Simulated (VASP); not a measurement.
A run of VASP 6.6.1 is set up as follows.

The input INCAR:

```
SYSTEM = TiO2
ALGO = Normal
EDIFF = 1E-7
ENCUT = 520
GGA = PE
ISIF = 2
ISMEAR = 0
LASPH = .TRUE.
LCHARG = .FALSE.
LREAL = .FALSE.
LWAVE = .FALSE.
NBANDS = 33
NELM = 100
PREC = Accurate
SIGMA = 0.02
```

Contents of KPOINTS:

```
k-points
0
G
  10 10 10
  0 0 0
```

File POSCAR:

```
TiO2
1.0
   -1.8723136423      1.8723136423      4.3919925383
    1.8723136423     -1.8723136423      4.3919925383
    1.8723136423      1.8723136423     -4.3919925383
Ti O
2 4
Direct
    0.0000000000      0.0000000000      0.0000000000
    0.7500000000      0.2500000000      0.5000000000
    0.2201818427      0.2201818427      0.0000000000
    0.9701818427      0.4701818427      0.5000000000
    0.5298181573      0.0298181573      0.5000000000
    0.7798181573      0.7798181573      0.0000000000
```

Potentials or basis: VASP PAW PBE potentials, release 64 (Ti_sv, O).

The run is started by

```bash
$ cat potpaw_PBE.64/Ti_sv/POTCAR potpaw_PBE.64/O/POTCAR > POTCAR
$ mpirun -np 1 vasp_std > vasp.out
```

Problem. Predict the band gap on the k mesh.

Solution. 1.86 eV (least direct gap 2.47 eV).

Problem. Predict the pressure.

Solution. 26.1 GPa.

Problem. Estimate the largest force.

Solution. 0.036 eV/Å.

Forces in eV/Å, atoms in the order of the input:
```
Ti   0.000  0.000  0.000
Ti   0.000  0.000  0.000
O    0.000  0.000  0.036
O    0.000  0.000  0.036
O    0.000  0.000 -0.036
O    0.000  0.000 -0.036
```

Caveat: the cell stands under pressure. A k mesh can miss the band edges.

The PBE single point behind this (6 atoms in its input) took 3.6 min on one MPI rank of AMD EPYC 9R45 (Zen 5). The host was shared, so the time is rough.
